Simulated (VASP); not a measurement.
# Ti12B24F (a cell with a defect) in VASP: single point with PBEsol

Aim: the single point of Ti12B24F (a cell with a defect) with PBEsol.

Everything below comes from runs of VASP 6.6.1. Logs are shortened: lines on timing, memory, paths and dates and some standing lists are left out, and cuts for length are marked.

### 1 The cell of the first run

The cell holds a defect, 37 atoms: a = 6.064 Å, b = 9.095 Å, c = 6.448 Å, α = 90.00°, β = 90.00°, γ = 120.00°.

### 2 Single point, PBEsol

File INCAR:

```
ALGO = Normal
EDIFF = 1E-7
ENCUT = 520
GGA = PS
ISIF = 2
ISMEAR = 1
LASPH = True
LCHARG = True
LELF = True
LREAL = Auto
LVHAR = True
LWAVE = False
NBANDS = 136
NELM = 100
PREC = Accurate
SIGMA = 0.1
```

File KPOINTS:

```
k-points
0
Gamma
  3 2 2
```

File POSCAR:

```
Ti12B24F
1.0
    6.0635047200      0.0000000600      0.0000000000
   -4.5476286100      7.8767236400      0.0000000000
    0.0000000000      0.0000000000      6.4483601600
Ti B F
12 24 1
Direct
   -0.0032448900     -0.0346147200     -0.0133340400
   -0.0012643700     -0.0023555200      0.4979912000
    0.0013080200      0.3676116500     -0.0133192300
   -0.0006710400      0.3353601500      0.4979962000
   -0.0009571200      0.6665059200     -0.0010409500
   -0.0009609400      0.6665119200      0.4959266000
    0.4915811600     -0.0036333800     -0.0017089200
    0.4907412700     -0.0037566900      0.5013822200
    0.5064662400      0.3366358600     -0.0017069300
    0.5073118500      0.3367579600      0.5013854400
    0.4990281000      0.6665112200     -0.0022427800
    0.4990316300      0.6665064400      0.4968331200
    0.1788275100      0.2265556500      0.2926418200
    0.3319138200      0.1107984400      0.2534576200
    0.1686308700      0.2230561400      0.7257724100
    0.3316905900      0.1116923800      0.7493605500
    0.1666857800      0.5574560900      0.2504281000
    0.3318639900      0.4445621600      0.2520889500
    0.1674173700      0.5593512500      0.7413637500
    0.3309037800      0.4436744400      0.7473476800
    0.1668780800      0.8872034200      0.2514597800
    0.3329358400      0.7775443500      0.2500131700
    0.1679567800      0.8860874500      0.7421440500
    0.3355736400      0.7783598800      0.7458875800
    0.6661444700      0.2222058200      0.2534536400
    0.8192334000      0.1064566500      0.2926396300
    0.6663669800      0.2213089600      0.7493613800
    0.8294282100      0.1099457300      0.7257712300
    0.6651295300      0.5554677300      0.2500130900
    0.8311867300      0.4458078100      0.2514631100
    0.6624908100      0.5546472600      0.7458904800
    0.8301091000      0.4469182900      0.7421499800
    0.6661966800      0.8884454200      0.2520899500
    0.8313804200      0.7755583400      0.2504241400
    0.6671561700      0.8893298500      0.7473454200
    0.8306468100      0.7736569800      0.7413589500
   -0.0009678300      0.1664945600      0.0489699600
```

Potentials or basis: VASP PAW PBE potentials, release 64 (Ti_sv, B, F).

Started as:

```
$ cat potpaw_PBE.64/Ti_sv/POTCAR potpaw_PBE.64/B/POTCAR potpaw_PBE.64/F/POTCAR > POTCAR
$ mpirun -np 1 vasp_std > vasp.out
```

OUTCAR:

```text
EDIFF = 1E-7
   ENCUT = 520
   GGA = PS
   ISIF = 2
   ISMEAR = 1
   LASPH = True
   LREAL = Auto
   NELM = 100
   PREC = Accurate

 ion  position               nearest neighbor table
   1  0.997  0.965  0.987-  37 1.87  36 2.19  23 2.20  34 2.27  21 2.28  35 2.34  16 2.35  33 2.46
                            14 2.48   5 2.73   7 2.87  11 2.88
   2  0.999  0.998  0.498-  26 2.23  13 2.24  28 2.30  15 2.30  14 2.36  33 2.36  36 2.36  21 2.37
                            23 2.37  34 2.37  35 2.37  16 2.38
   3  0.001  0.368  0.987-  37 1.87  19 2.19  32 2.20  17 2.27  30 2.28  20 2.34  27 2.35  18 2.46
                            25 2.48   5 2.73   9 2.87  11 2.88
   4  0.999  0.335  0.498-  13 2.23  26 2.24  15 2.30  28 2.30  25 2.36  18 2.36  19 2.36  30 2.37
                            32 2.37  17 2.37  20 2.37  27 2.38
   5  0.999  0.667  0.999-  17 2.38  34 2.38  21 2.38  30 2.38  22 2.39  29 2.39  23 2.39  32 2.39
                            19 2.40  36 2.40  24 2.41  31 2.41   1 2.73   3 2.73
   6  0.999  0.667  0.496-  36 2.34  19 2.34  21 2.35  30 2.35  23 2.35  32 2.35  17 2.35  34 2.35
                            22 2.36  29 2.36  24 2.39  31 2.39
   7  0.492  0.996  0.998-  21 2.36  24 2.37  22 2.37  23 2.37  16 2.37  27 2.39  14 2.39  35 2.40
                            33 2.41  25 2.42  28 2.50   1 2.87
   8  0.491  0.996  0.501-  26 2.19  28 2.29  23 2.30  24 2.33  21 2.34  14 2.36  22 2.37  16 2.37
                            35 2.38  27 2.39  33 2.39  25 2.39
   9  0.506  0.337  0.998-  30 2.36  31 2.37  29 2.37  32 2.37  27 2.37  16 2.39  25 2.39  20 2.39
                            18 2.41  14 2.42  15 2.50   3 2.87
  10  0.507  0.337  0.501-  13 2.19  15 2.29  32 2.30  31 2.33  30 2.34  25 2.36  29 2.37  27 2.37
                            20 2.38  16 2.39  18 2.39  14 2.39
  11  0.499  0.667  0.998-  24 2.38  31 2.38  35 2.38  20 2.38  22 2.39  29 2.39  17 2.39  34 2.39
                            33 2.40  18 2.40  19 2.40  36 2.40   1 2.88   3 2.88
  12  0.499  0.667  0.497-  36 2.35  19 2.35  33 2.36  18 2.36  17 2.36  34 2.36  22 2.36  29 2.36
                            24 2.37  31 2.37  35 2.39  20 2.39
  13  0.179  0.227  0.293-  14 1.74  18 1.74  37 1.83  26 1.89  10 2.19   4 2.23   2 2.24
  14  0.332  0.111  0.253-  13 1.74  25 1.76  21 1.76   2 2.36   8 2.36  10 2.39   7 2.39   9 2.42
                             1 2.48
  15  0.169  0.223  0.726-  16 1.74  20 1.74  28 1.78  10 2.29   4 2.30   2 2.30   9 2.50
  16  0.332  0.112  0.749-  15 1.74  27 1.76  23 1.78   1 2.35   8 2.37   7 2.37   2 2.38  10 2.39
                             9 2.39
  17  0.167  0.557  0.250-  22 1.73  18 1.76  30 1.76   3 2.27   6 2.35  12 2.36   4 2.37   5 2.38
                            11 2.39
  18  0.332  0.445  0.252-  13 1.74  29 1.75  17 1.76  12 2.36   4 2.36  10 2.39  11 2.40   9 2.41
                             3 2.46
  19  0.167  0.559  0.741-  24 1.73  20 1.77  32 1.77   3 2.19   6 2.34  12 2.35   4 2.36   5 2.40
                            11 2.40
  20  0.331  0.444  0.747-  31 1.74  15 1.74  19 1.77   3 2.34   4 2.37  10 2.38  11 2.38  12 2.39
                             9 2.39
  21  0.167  0.887  0.251-  22 1.74  14 1.76  34 1.76   1 2.28   8 2.34   6 2.35   7 2.36   2 2.37
[... 14 lines left out ...]
                            11 2.39
  30  0.831  0.446  0.251-  29 1.74  25 1.76  17 1.76   3 2.28  10 2.34   6 2.35   9 2.36   4 2.37
                             5 2.38
  31  0.662  0.555  0.746-  36 1.73  32 1.73  20 1.74  10 2.33   9 2.37  12 2.37  11 2.38   6 2.39
                             5 2.41
  32  0.830  0.447  0.742-  31 1.73  19 1.77  27 1.78   3 2.20  10 2.30   6 2.35   4 2.37   9 2.37
                             5 2.39
  33  0.666  0.888  0.252-  26 1.74  22 1.75  34 1.76  12 2.36   2 2.36   8 2.39  11 2.40   7 2.41
                             1 2.46
  34  0.831  0.776  0.250-  29 1.73  33 1.76  21 1.76   1 2.27   6 2.35  12 2.36   2 2.37   5 2.38
                            11 2.39
  35  0.667  0.889  0.747-  24 1.74  28 1.74  36 1.77   1 2.34   2 2.37   8 2.38  11 2.38  12 2.39
                             7 2.40
  36  0.831  0.774  0.741-  31 1.73  35 1.77  23 1.77   1 2.19   6 2.34  12 2.35   2 2.36   5 2.40
                            11 2.40
  37  0.999  0.166  0.049-  26 1.83  13 1.83   1 1.87   3 1.87

  LATTYP: Found a simple monoclinic cell.
 ALAT       =     6.0635047200
 B/A-ratio  =     1.0634707909
 C/A-ratio  =     1.3228756557
 COS(beta)  =    -0.1889822375

  Lattice vectors:

 A1 = (   6.0635047200,   0.0000000600,   0.0000000000)
 A2 = (   0.0000000000,   0.0000000000,   6.4483601600)
 A3 = (  -1.5158761100,  -7.8767237000,   0.0000000000)

Analysis of symmetry for initial positions (statically):
=====================================================================
 Subroutine PRICEL returns:
 Original cell was already a primitive cell.

 Routine SETGRP: Setting up the symmetry group for a
 simple monoclinic supercell.

 Subroutine GETGRP returns: Found  1 space group operations
 (whereof  1 operations were pure point group operations)
 out of a pool of  4 trial point group operations.

The static configuration has the point symmetry C_1 .

[... 150 lines left out ...]

 Subroutine IBZKPT returns following result:
 ===========================================

 Found      8 irreducible k-points:

 Following reciprocal coordinates:
            Coordinates               Weight
  0.000000  0.000000  0.000000      1.000000
  0.333333  0.000000  0.000000      2.000000
  0.000000  0.500000  0.000000      1.000000
  0.333333  0.500000  0.000000      2.000000
  0.000000  0.000000  0.500000      1.000000
  0.333333  0.000000  0.500000      2.000000
  0.000000  0.500000  0.500000      1.000000
  0.333333  0.500000  0.500000      2.000000
   k-points           NKPTS =      8   k-points in BZ     NKDIM =      8   number of bands    NBANDS=    136
   number of dos      NEDOS =    301   number of ions     NIONS =     37
   total plane-waves  NPLWV = 161280
   dimension x,y,z NGX =    48 NGY =   70 NGZ =   48
   dimension x,y,z NGXF=    96 NGYF=  140 NGZF=   96
   ions per type =              12  24   1
   NGX,Y,Z   is equivalent  to a cutoff of  13.16, 12.79, 12.37 a.u.
   NGXF,Y,Z  is equivalent  to a cutoff of  26.32, 25.59, 24.75 a.u.
 SYSTEM =  unknown system
   PREC   = accura    normal or accurate (medium, high low for compatibility)
   ISTART =      0    job   : 0-new  1-cont  2-samecut
   ICHARG =      2    charge: 1-file 2-atom 10-const
   ISPIN  =      1    spin polarized calculation?
   LNONCOLLINEAR =      F non collinear calculations
   LSORBIT =      F    spin-orbit coupling
   LASPH  =      T    aspherical Exc in radial PAW
   ENCUT  =  520.0 eV  38.22 Ry    6.18 a.u.  11.27 16.91 11.99*2*pi/ulx,y,z
   NELM   =    100;   NELMIN=  2; NELMDL= -5     # of ELM steps
   EDIFF  = 0.1E-06   stopping-criterion for ELM
   LREAL  =      T    real-space projection
   EDIFFG = 0.1E-05   stopping-criterion for IOM
   NSW    =      0    number of steps for IOM
   IBRION =     -1    ionic relax: 0-MD 1-quasi-New 2-CG
   NFREE  =      0    steps in history (QN), initial steepest desc. (CG)
   ISIF   =      2    stress and relaxation
   ISYM   =      2    0-nonsym 1-usesym 2-fastsym
   POTIM  = 0.5000    time-step for ionic-motion
   TEBEG  =    0.0;   TEEND  =   0.0 temperature during run
   PSTRESS=    0.0 pullay stress
   NELECT =     223.0000    total number of electrons
   NUPDOWN=      -1.0000    fix difference up-down
   EMIN   =  10.00;   EMAX   =-10.00  energy-range for DOS
   EFERMI =   0.00;   METHOD = LEGACY
   ISMEAR =     1;   SIGMA  =   0.10  broadening in eV -4-tet -1-fermi 0-gaus
   EFERMI_NEDOS =   21; number of points for ismear=-14 and -15
   IALGO  =     38    algorithm
   IMIX   =      4    mixing-type and parameters
     AMIX     =   0.40;   BMIX     =  1.00
     AMIX_MAG =   1.60;   BMIX_MAG =  1.00
  volume/ion in A,a.u.               =       8.32        56.17
  Fermi-wavevector in a.u.,A,eV,Ry     =   1.470066  2.778022 29.403480  2.161095
  Thomas-Fermi vector in A             =   2.585368
   LORBIT       =      0    0 simple, 1 ext, 2 COOP (PROOUT), +10 PAW based schemes
   GGA     = PS    functional components
   LHFCALC =     F    Hartree Fock is set to
   AEXX    =    0.0000 exact exchange contribution
   IVDW    =     0    specifies the selected vdW correction
   LEPSILON=     F    determine dielectric tensor
   LRPA    =     F    only Hartree local field effects (RPA)
 non-spin polarized calculation
 Methfessel and Paxton  Order N= 1 SIGMA  =   0.10
  energy-cutoff  :      520.00
  volume of cell :      307.98
 maximum number of plane-waves:      8324
 NGX is ok and might be reduce to    48

 number of electron     223.0000017 magnetization

 Free energy of the ion-electron system (eV)
  ---------------------------------------------------
  ext. energy  EPLUGINS =         0.00000000
  ---------------------------------------------------
  free energy    TOTEN  =      -306.55026287 eV

  energy without entropy =     -306.55321539  energy(sigma->0) =     -306.55124705

 E-fermi :  10.0776     XC(G=0): -12.9705

 val. band max:       10.0207641053   @ k =   0.3333   0.5000   0.5000
 cond. band min:      10.0825846461   @ k =   0.0000   0.5000   0.0000
 fundamental gap:      0.0618205408
 Fermi energy:        10.0775753891

 k-point     1 :       0.0000    0.0000    0.0000
  band No.  band energies     occupation
      1     -46.6863      2.00000
      2     -46.6713      2.00000
      3     -46.6010      2.00000
      4     -46.5910      2.00000
      5     -46.5254      2.00000
      6     -46.4853      2.00000
[... 997 lines left out ...]
    122      11.6727     -0.00000
    123      11.7122     -0.00000
 [bands above 123 left out]

------------------------ aborting loop because EDIFF is reached ----------------------------------------

  FORCE on cell =-STRESS in cart. coord.  units (eV):
  Direction    XX          YY          ZZ          XY          YZ          ZX
  --------------------------------------------------------------------------------------
  -------------------------------------------------------------------------------------
  Total        8.5676049     13.7677772     11.9745966     -5.1904148     -0.0180293      0.0025760
  in kB       44.5708995     71.6235422     62.2949524    -27.0018819     -0.0937932      0.0134008
  external PRESSURE =      59.4964647 kB  Pullay stress =       0.0000000 kB

 VOLUME and BASIS-vectors are now :
 -----------------------------------------------------------------------------
  energy-cutoff  :      520.00
  volume of cell :      307.98
      direct lattice vectors                 reciprocal lattice vectors
     6.063504720  0.000000060  0.000000000     0.164921121  0.095217255  0.000000000
    -4.547628610  7.876723640  0.000000000    -0.000000001  0.126956339  0.000000000
     0.000000000  0.000000000  6.448360160     0.000000000  0.000000000  0.155078187

 POSITION                                       TOTAL-FORCE (eV/Angst)
 -----------------------------------------------------------------------------------
      1.65362      7.60407      6.36238        -0.022503      0.044940     -0.006718
      1.51892      7.85817      3.21123        -0.007673      0.016761      0.009313
     -1.66383      2.89558      6.36247         0.017306     -0.046783     -0.016264
      4.53434      2.64154      3.21126        -0.000063     -0.010687      0.001729
      3.02668      5.24988      6.44165         0.001902     -0.003194      0.004737
      3.02663      5.24993      3.19791         0.004179     -0.004077     -0.015344
[... 29 lines left out ...]
      1.51833      6.09388      4.78055         0.005642      0.019244      0.001006
      5.30048      1.31143      0.31578        -0.001948      0.000562      0.069100
 -----------------------------------------------------------------------------------
    total drift:                                0.026552      0.008240     -0.006761

  FREE ENERGIE OF THE ION-ELECTRON SYSTEM (eV)
  ---------------------------------------------------
  free  energy   TOTEN  =      -306.5502628724 eV

  energy  without entropy=     -306.5532153920  energy(sigma->0) =     -306.55124705
```

It took 12 min on 1 thread of Intel Xeon 6975P-C (Granite Rapids), shared host; peak memory 0.51 GiB.

What came out:

- Free energy: -306.5503 eV
- Pressure: 5.9 GPa
- Largest force: 0.069 eV/Å
- Band gap on the k mesh: zero (an odd number of electrons rules out a gap without spin polarisation)

Forces in eV/Å, atoms in the order of the input:
```
Ti  -0.023  0.045 -0.007
Ti  -0.008  0.017  0.009
Ti   0.017 -0.047 -0.016
Ti   0.000 -0.011  0.002
Ti   0.002 -0.003  0.005
Ti   0.004 -0.004 -0.015
Ti  -0.003 -0.013 -0.003
Ti   0.016 -0.001 -0.004
Ti   0.009  0.016  0.004
Ti  -0.001  0.014 -0.008
Ti   0.006 -0.010 -0.005
Ti   0.005  0.001 -0.011
B   -0.049 -0.024 -0.019
B    0.006 -0.025  0.002
B   -0.017 -0.007  0.003
B    0.009 -0.024 -0.002
B   -0.007 -0.008  0.002
B   -0.014  0.018  0.001
B   -0.009 -0.019  0.000
B   -0.014  0.015 -0.001
B   -0.011 -0.003  0.004
B   -0.002  0.002  0.004
B   -0.017  0.004  0.001
B    0.002  0.005 -0.004
B   -0.008  0.023  0.002
B    0.047  0.023 -0.019
B   -0.010  0.023 -0.002
B    0.015  0.005  0.003
B    0.000 -0.003  0.004
B    0.008  0.005  0.003
B   -0.004 -0.007 -0.005
B    0.016 -0.005  0.000
B    0.012 -0.016  0.001
B    0.006  0.007  0.001
B    0.013 -0.013  0.000
B    0.006  0.019  0.001
F   -0.002  0.001  0.069
```

Stress tensor (GPa, compression positive):
```
 4.46 -2.70  0.00
-2.70  7.16 -0.01
 0.00 -0.01  6.23
```

Caveat: the k points lie up to 0.49 Å⁻¹ apart, too coarse for converged energies and pressures of a metal; the PAW data sets were made with another functional, which shifts forces and pressure a little; an odd number of electrons without spin polarisation forces a metal; a magnetic or distorted state may lie lower.

The gap in the log of VASP goes by the Fermi energy; the results here count the filled bands.